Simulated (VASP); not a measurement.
Here is a VASP 6.6.1 calculation.

Contents of INCAR:

```
SYSTEM = Ge
PREC     = Accurate       ! precision mode
ENCUT    = 520            ! plane-wave cutoff, eV
EDIFF    = 1E-6           ! SCF threshold, eV
ISMEAR   = -1             ! smearing method
SIGMA    = 0.04           ! smearing width, eV
LREAL    = .FALSE.        ! projectors in reciprocal space
LASPH    = .TRUE.         ! aspherical terms in the spheres
NELM     = 100            ! most SCF steps
ALGO     = Normal         ! electronic algorithm
ISIF     = 2              ! what is computed and relaxed
LWAVE    = .FALSE.        ! write WAVECAR
LCHARG   = .FALSE.        ! write CHGCAR
GGA      = PE             ! functional
NBANDS   = 21             ! bands
```

KPOINTS

```
regular mesh
0
G
  5 5 5
  0 0 0
```

POSCAR

```
Ge
1.0
    4.0904100000      0.0000000000      0.0000000000
   -2.0452000000      3.5424000000      0.0000000000
    0.0000000000      0.0000000000      3.3265800000
Ge
2
Direct
    0.6666700000      0.3333300000      0.1408600000
    0.3333300000      0.6666700000      0.8591400000
```

Potentials or basis: VASP PAW PBE potentials, release 64 (Ge_d).

The run is started by

```bash
$ cat potpaw_PBE.64/Ge_d/POTCAR > POTCAR
$ mpirun -np 1 vasp_std > vasp.out
```

Problem. Estimate the band gap on the k mesh.

Solution. Zero (bands 14 and 15 overlap by 3.68 eV).

Problem. What does it give for the pressure?

Solution. -2.1 GPa.

Problem. Predict the largest force.

Solution. 0.135 eV/Å.

Stress tensor (GPa, compression positive):
```
-1.05  0.00  0.00
 0.00 -1.05  0.00
 0.00  0.00 -4.19
```

Caveat: the k points lie up to 0.38 Å⁻¹ apart, too coarse for converged energies and pressures of a metal.

Timing: the PBE single point behind this (2 atoms in its input) took 64 s on one MPI rank of Intel Xeon 8259CL. The host was shared, so the time is rough.
